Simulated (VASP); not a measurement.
# NaAsF6 (Fm-3m) in VASP: single point with LDA

Aim: the single point of NaAsF6 with LDA.

All numbers are computed with VASP 6.6.1; they aren't measurements. Logs are shortened: lines on timing, memory, paths and dates and some standing lists are left out, and cuts for length are marked.

## 1. The cell of the first run

It takes space group Fm-3m (No. 225, cubic). Conventional cell: a = 7.966 Å, b = 7.966 Å, c = 7.966 Å, α = 90.00°, β = 90.00°, γ = 90.00°. Within 3.0 Å of Na (site symmetry m-3m) lie 6 F at 2.24 Å. Within 2.3 Å of As (site symmetry m-3m) lie 6 F at 1.74 Å. Within 2.3 Å of F (site symmetry 4mm) lie 1 As at 1.74 Å and 1 Na at 2.24 Å.

## 2. Single point, LDA

INCAR reads:

```
ALGO = Normal
EDIFF = 1E-6
ENCUT = 1350
GGA = CA
GGA_COMPAT = F
ISIF = 2
ISMEAR = 0
LASPH = T
LCHARG = F
LREAL = F
LWAVE = F
NBANDS = 43
NELM = 120
PREC = Accurate
SIGMA = 0.01
```

KPOINTS reads:

```
k-points
0
Gamma
  4 4 4
```

POSCAR reads:

```
NaAsF6
1.0
    0.0000000000      3.9830493200      3.9830493200
    3.9830493200      0.0000000000      3.9830493200
    3.9830493200      3.9830493200      0.0000000000
Na As F
1 1 6
Direct
    0.5000000000      0.5000000000      0.5000000000
    0.0000000000      0.0000000000      0.0000000000
    0.7816298795      0.7816298795      0.2183701205
    0.2183701205      0.7816298795      0.2183701205
    0.7816298795      0.2183701205      0.2183701205
    0.2183701205      0.2183701205      0.7816298795
    0.7816298795      0.2183701205      0.7816298795
    0.2183701205      0.7816298795      0.7816298795
```

Potentials or basis: VASP PAW LDA potentials, release 64 (Na_sv, As_d, F_h).

Launch:

```console
$ cat potpaw_LDA.64/Na_sv/POTCAR potpaw_LDA.64/As_d/POTCAR potpaw_LDA.64/F_h/POTCAR > POTCAR
$ mpirun -np 1 vasp_std > vasp.out
```

OUTCAR:

```text
EDIFF = 1E-6
   ENCUT = 1350
   GGA = CA
   ISIF = 2
   ISMEAR = 0
   LASPH = T
   LREAL = F
   NELM = 120
   PREC = Accurate

 ion  position               nearest neighbor table
   1  0.500  0.500  0.500-
   2  0.000  0.000  0.000-   3 1.74   4 1.74   5 1.74   6 1.74   7 1.74   8 1.74
   3  0.782  0.782  0.218-   2 1.74
   4  0.218  0.782  0.218-   2 1.74
   5  0.782  0.218  0.218-   2 1.74
   6  0.218  0.218  0.782-   2 1.74
   7  0.782  0.218  0.782-   2 1.74
   8  0.218  0.782  0.782-   2 1.74

  LATTYP: Found a face centered cubic cell.
 ALAT       =     7.9660986400

  Lattice vectors:

 A1 = (   0.0000000000,   3.9830493200,   3.9830493200)
 A2 = (   3.9830493200,   0.0000000000,   3.9830493200)
 A3 = (   3.9830493200,   3.9830493200,   0.0000000000)

Analysis of symmetry for initial positions (statically):
=====================================================================
 Subroutine PRICEL returns:
 Original cell was already a primitive cell.

 Routine SETGRP: Setting up the symmetry group for a
 face centered cubic supercell.

 Subroutine GETGRP returns: Found 48 space group operations
 (whereof 48 operations were pure point group operations)
 out of a pool of 48 trial point group operations.

The static configuration has the point symmetry O_h .

Analysis of symmetry for dynamics (positions and initial velocities):
=====================================================================
 Subroutine PRICEL returns:
 Original cell was already a primitive cell.

 Routine SETGRP: Setting up the symmetry group for a
 face centered cubic supercell.

 Subroutine GETGRP returns: Found 48 space group operations
 (whereof 48 operations were pure point group operations)
 out of a pool of 48 trial point group operations.

The dynamic configuration has the point symmetry O_h .

 Subroutine INISYM returns: Found 48 space group operations
 (whereof 48 operations are pure point group operations),
 and found     1 'primitive' translations

----------------------------------------------------------------------------------------

                                     Primitive cell

  volume of cell :     126.3796

  direct lattice vectors                    reciprocal lattice vectors
     0.000000000  3.983049320  3.983049320    -0.125531963  0.125531963  0.125531963
     3.983049320  0.000000000  3.983049320     0.125531963 -0.125531963  0.125531963
     3.983049320  3.983049320  0.000000000     0.125531963  0.125531963 -0.125531963

  length of vectors
     5.632882368  5.632882368  5.632882368     0.217427738  0.217427738  0.217427738

  position of ions in fractional coordinates (direct lattice)
     0.500000000  0.500000000  0.500000000
     0.000000000  0.000000000  0.000000000
     0.781629880  0.781629880  0.218370120
     0.218370120  0.781629880  0.218370120
     0.781629880  0.218370120  0.218370120
     0.218370120  0.218370120  0.781629880
     0.781629880  0.218370120  0.781629880
     0.218370120  0.781629880  0.781629880

  ion indices of the primitive-cell ions
   primitive index   ion index
                 1           1
                 2           2
                 3           3
                 4           4
                 5           5
                 6           6
                 7           7
                 8           8

----------------------------------------------------------------------------------------

 KPOINTS: k-points

Automatic generation of k-mesh.
 Grid dimensions read from file:
 generate k-points for:    4    4    4

 Generating k-lattice:

  Cartesian coordinates                     Fractional coordinates (reciprocal lattice)
    -0.031382991  0.031382991  0.031382991     0.250000000  0.000000000  0.000000000
     0.031382991 -0.031382991  0.031382991     0.000000000  0.250000000  0.000000000
     0.031382991  0.031382991 -0.031382991     0.000000000  0.000000000  0.250000000

  Length of vectors
     0.054356934  0.054356934  0.054356934

  Shift w.r.t. Gamma in fractional coordinates (k-lattice)
     0.000000000  0.000000000  0.000000000

 Subroutine IBZKPT returns following result:
 ===========================================

 Found      8 irreducible k-points:

 Following reciprocal coordinates:
            Coordinates               Weight
  0.000000  0.000000  0.000000      1.000000
  0.250000  0.000000  0.000000      8.000000
  0.500000  0.000000  0.000000      4.000000
  0.250000  0.250000  0.000000      6.000000
  0.500000  0.250000  0.000000     24.000000
 -0.250000  0.250000  0.000000     12.000000
  0.500000  0.500000  0.000000      3.000000
 -0.250000  0.500000  0.250000      6.000000
   k-points           NKPTS =      8   k-points in BZ     NKDIM =      8   number of bands    NBANDS=     43
   number of dos      NEDOS =    301   number of ions     NIONS =      8
   total plane-waves  NPLWV = 343000
   dimension x,y,z NGX =    70 NGY =   70 NGZ =   70
   dimension x,y,z NGXF=   140 NGYF=  140 NGZF=  140
   ions per type =               1   1   6
   NGX,Y,Z   is equivalent  to a cutoff of  20.66, 20.66, 20.66 a.u.
   NGXF,Y,Z  is equivalent  to a cutoff of  41.32, 41.32, 41.32 a.u.
 SYSTEM =  unknown system
   PREC   = accura    normal or accurate (medium, high low for compatibility)
   ISTART =      0    job   : 0-new  1-cont  2-samecut
   ICHARG =      2    charge: 1-file 2-atom 10-const
   ISPIN  =      1    spin polarized calculation?
   LNONCOLLINEAR =      F non collinear calculations
   LSORBIT =      F    spin-orbit coupling
   LASPH  =      T    aspherical Exc in radial PAW
   ENCUT  = 1350.0 eV  99.22 Ry    9.96 a.u.  16.88 16.88 16.88*2*pi/ulx,y,z
   NELM   =    120;   NELMIN=  2; NELMDL= -5     # of ELM steps
   EDIFF  = 0.1E-05   stopping-criterion for ELM
   LREAL  =      F    real-space projection
   EDIFFG = 0.1E-04   stopping-criterion for IOM
   NSW    =      0    number of steps for IOM
   IBRION =     -1    ionic relax: 0-MD 1-quasi-New 2-CG
   NFREE  =      0    steps in history (QN), initial steepest desc. (CG)
   ISIF   =      2    stress and relaxation
   ISYM   =      2    0-nonsym 1-usesym 2-fastsym
   POTIM  = 0.5000    time-step for ionic-motion
   TEBEG  =    0.0;   TEEND  =   0.0 temperature during run
   PSTRESS=    0.0 pullay stress
   NELECT =      66.0000    total number of electrons
   NUPDOWN=      -1.0000    fix difference up-down
   EMIN   =  10.00;   EMAX   =-10.00  energy-range for DOS
   EFERMI =   0.00;   METHOD = LEGACY
   ISMEAR =     0;   SIGMA  =   0.01  broadening in eV -4-tet -1-fermi 0-gaus
   EFERMI_NEDOS =   21; number of points for ismear=-14 and -15
   IALGO  =     38    algorithm
   IMIX   =      4    mixing-type and parameters
     AMIX     =   0.40;   BMIX     =  1.00
     AMIX_MAG =   1.60;   BMIX_MAG =  1.00
  volume/ion in A,a.u.               =      15.80       106.61
  Fermi-wavevector in a.u.,A,eV,Ry     =   1.318349  2.491319 23.647533  1.738045
  Thomas-Fermi vector in A             =   2.448325
   LORBIT       =      0    0 simple, 1 ext, 2 COOP (PROOUT), +10 PAW based schemes
   GGA     = CA    functional components
   LHFCALC =     F    Hartree Fock is set to
   AEXX    =    0.0000 exact exchange contribution
   IVDW    =     0    specifies the selected vdW correction
   LEPSILON=     F    determine dielectric tensor
   LRPA    =     F    only Hartree local field effects (RPA)
 non-spin polarized calculation
 Gauss-broadening in eV      SIGMA  =   0.01
  energy-cutoff  :     1350.00
  volume of cell :      126.38
 maximum number of plane-waves:     14280
 NGX is ok and might be reduce to    70

 number of electron      66.0000010 magnetization

 Free energy of the ion-electron system (eV)
  ---------------------------------------------------
  ext. energy  EPLUGINS =         0.00000000
  ---------------------------------------------------
  free energy    TOTEN  =       -39.77703059 eV

  energy without entropy =      -39.77703059  energy(sigma->0) =      -39.77703059

 E-fermi :  -4.0119     XC(G=0):  -8.5379

 val. band max:       -4.1045738238   @ k =   0.0000   0.0000   0.0000
 cond. band min:       1.2656618456   @ k =   0.0000   0.0000   0.0000
 fundamental gap:      5.3702356694
 Fermi energy:        -4.0119340481

 k-point     1 :       0.0000    0.0000    0.0000
  band No.  band energies     occupation
      1     -49.9665      2.00000
      2     -39.0332      2.00000
      3     -39.0332      2.00000
      4     -38.8572      2.00000
      5     -38.8572      2.00000
      6     -38.8572      2.00000
[... 35 lines left out ...]
     42      10.6111      0.00000
     43      11.4026      0.00000

 k-point     2 :       0.2500    0.0000    0.0000
  band No.  band energies     occupation
      1     -49.9665      2.00000
      2     -39.0332      2.00000
      3     -39.0332      2.00000
      4     -38.8572      2.00000
      5     -38.8572      2.00000
      6     -38.8572      2.00000
[... 35 lines left out ...]
     42      10.6840      0.00000
     43      11.0724      0.00000

 k-point     3 :       0.5000    0.0000    0.0000
  band No.  band energies     occupation
      1     -49.9665      2.00000
      2     -39.0333      2.00000
      3     -39.0333      2.00000
      4     -38.8572      2.00000
      5     -38.8572      2.00000
      6     -38.8572      2.00000
[... 35 lines left out ...]
     42      10.6230      0.00000
     43      11.0174      0.00000

 k-point     4 :       0.2500    0.2500    0.0000
  band No.  band energies     occupation
      1     -49.9665      2.00000
      2     -39.0333      2.00000
      3     -39.0332      2.00000
      4     -38.8572      2.00000
      5     -38.8572      2.00000
      6     -38.8572      2.00000
[... 35 lines left out ...]
     42      10.3944      0.00000
     43      11.7203      0.00000

 k-point     5 :       0.5000    0.2500    0.0000
  band No.  band energies     occupation
      1     -49.9665      2.00000
      2     -39.0333      2.00000
      3     -39.0332      2.00000
      4     -38.8572      2.00000
      5     -38.8572      2.00000
      6     -38.8572      2.00000
[... 35 lines left out ...]
     42      10.1602      0.00000
     43      11.8142      0.00000

 k-point     6 :      -0.2500    0.2500    0.0000
  band No.  band energies     occupation
      1     -49.9665      2.00000
      2     -39.0333      2.00000
      3     -39.0333      2.00000
      4     -38.8572      2.00000
      5     -38.8572      2.00000
      6     -38.8572      2.00000
[... 35 lines left out ...]
     42      10.3025      0.00000
     43      11.2673      0.00000

 k-point     7 :       0.5000    0.5000    0.0000
  band No.  band energies     occupation
      1     -49.9665      2.00000
      2     -39.0333      2.00000
      3     -39.0332      2.00000
      4     -38.8572      2.00000
      5     -38.8572      2.00000
      6     -38.8572      2.00000
[... 35 lines left out ...]
     42      10.2658      0.00000
     43      10.9738      0.00000

 k-point     8 :      -0.2500    0.5000    0.2500
  band No.  band energies     occupation
      1     -49.9665      2.00000
      2     -39.0333      2.00000
      3     -39.0332      2.00000
      4     -38.8572      2.00000
      5     -38.8572      2.00000
      6     -38.8572      2.00000
[... 35 lines left out ...]
     42      11.1019      0.00000
     43      11.1019      0.00000

------------------------ aborting loop because EDIFF is reached ----------------------------------------

  FORCE on cell =-STRESS in cart. coord.  units (eV):
  Direction    XX          YY          ZZ          XY          YZ          ZX
  --------------------------------------------------------------------------------------
  -------------------------------------------------------------------------------------
  Total       -1.0189042     -1.0189042     -1.0189042      0.0000000      0.0000000     -0.0000000
  in kB      -12.9171555    -12.9171555    -12.9171555      0.0000000      0.0000000     -0.0000000
  external PRESSURE =     -12.9171555 kB  Pullay stress =       0.0000000 kB

 VOLUME and BASIS-vectors are now :
 -----------------------------------------------------------------------------
  energy-cutoff  :     1350.00
  volume of cell :      126.38
      direct lattice vectors                 reciprocal lattice vectors
     0.000000000  3.983049320  3.983049320    -0.125531963  0.125531963  0.125531963
     3.983049320  0.000000000  3.983049320     0.125531963 -0.125531963  0.125531963
     3.983049320  3.983049320  0.000000000     0.125531963  0.125531963 -0.125531963

 POSITION                                       TOTAL-FORCE (eV/Angst)
 -----------------------------------------------------------------------------------
      3.98305      3.98305      3.98305         0.000000      0.000000      0.000000
      0.00000      0.00000      0.00000         0.000000      0.000000      0.000000
      3.98305      3.98305      6.22654         0.000000      0.000000     -0.008313
      3.98305      1.73956      3.98305         0.000000      0.008313      0.000000
      1.73956      3.98305      3.98305         0.008313      0.000000      0.000000
      3.98305      3.98305      1.73956         0.000000      0.000000      0.008313
      3.98305      6.22654      3.98305         0.000000     -0.008313      0.000000
      6.22654      3.98305      3.98305        -0.008313      0.000000      0.000000
 -----------------------------------------------------------------------------------
    total drift:                               -0.000000     -0.000000      0.000000

  FREE ENERGIE OF THE ION-ELECTRON SYSTEM (eV)
  ---------------------------------------------------
  free  energy   TOTEN  =       -39.7770305927 eV

  energy  without entropy=      -39.7770305927  energy(sigma->0) =      -39.77703059
```

Wall time 3.2 min (1 thread of AMD EPYC 9R45 (Zen 5), shared host); peak memory 0.53 GiB.

Results:

```yaml
Free_energy: -39.7770 eV
Pressure: -1.3 GPa
Largest_force: 0.008 eV/Å
Band_gap_on_the_k_mesh: 5.37 eV
```

Forces on the atoms (eV/Å):
```
Na   0.000  0.000  0.000
As   0.000  0.000  0.000
F    0.000  0.000 -0.008
F    0.000  0.008  0.000
F    0.008  0.000  0.000
F    0.000  0.000  0.008
F    0.000 -0.008  0.000
F   -0.008  0.000  0.000
```

Levels at points of the mesh, in eV from the valence-band top:
```tsv
k point	band 29	band 30	band 31	band 32	band 33	band 34	band 35	band 36	band 37	band 38
(0.00, 0.00, 0.00)	-0.79	-0.79	0.00	0.00	0.00	5.37	9.28	11.58	11.58	11.58
(0.50, 0.00, 0.00)	-0.81	-0.70	-0.17	-0.17	-0.11	6.31	9.67	10.67	12.19	12.32
(0.50, 0.50, 0.00)	-0.83	-0.83	-0.32	-0.32	0.00	6.42	10.48	11.54	11.67	11.67
```

A k mesh can miss the band edges.
